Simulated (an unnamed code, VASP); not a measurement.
## One calculation of SnPb2O3, two programs

```
CELL_PARAMETERS angstrom
4.49944 0.00000 0.00000
-2.24972 3.89663 0.00000
0.00000 0.00000 8.22838
ATOMIC_POSITIONS crystal
Sn 0.66667 0.33333 0.00000
Pb 0.66667 0.33333 0.50000
Pb 0.00000 0.00000 0.50000
O 0.33333 0.66667 0.50000
O 0.66667 0.33333 0.25153
O 0.66667 0.33333 0.74847
```

Alike in both runs: task relaxation of cell and atoms; functional PBE; k mesh 6 × 6 × 2; occupations gaussian, width 0.1 eV; no spin polarisation.

```csv
,VASP,unnamed code
version,VASP 6.6.1,unnamed code
potentials or method,"VASP PAW PBE potentials, release 64 (Sn_d, Pb_d, O), cutoff 600 eV","scalar-relativistic, plane waves, PAW"
valence electrons in the cell,60,60
```

The unnamed code gave:

```
gap on the k mesh at the Fermi level, each at its own relaxed structure (eV)  : none
relaxed volume (Å³/atom)                                                      : 31.42
relaxed length of the cell vector where the two differ most in proportion (Å) : 8.598
```

Question: Estimate VASP's values.

Answer: gap on the k mesh at the Fermi level, each at its own relaxed structure (eV): none; relaxed volume (Å³/atom): 31.41; relaxed length of the cell vector where the two differ most in proportion (Å): 8.607.

A gap of «none» marks a metal or a gap that the smearing closes.

The k mesh is coarse, so the values compare programs but aren't converged. Spin-orbit coupling is off throughout. Noted on VASP's run: the volume moved by over 15 %.

Cost of the runs:

- unnamed code: 144 s of wall time on 1 thread of an Intel Xeon at 2.5 GHz (Skylake/Cascade Lake), started by `dft run input.yaml --threads 1 --pin off --max-ram 2560MiB --backend cpu --events-out ev --progress --plain --runs-dir out`.

Each run was timed once on a shared host, so it is rough. The unnamed code's time covers its whole relaxation, of 9 steps. The unnamed code was a development build. These times show the scale of the cost.
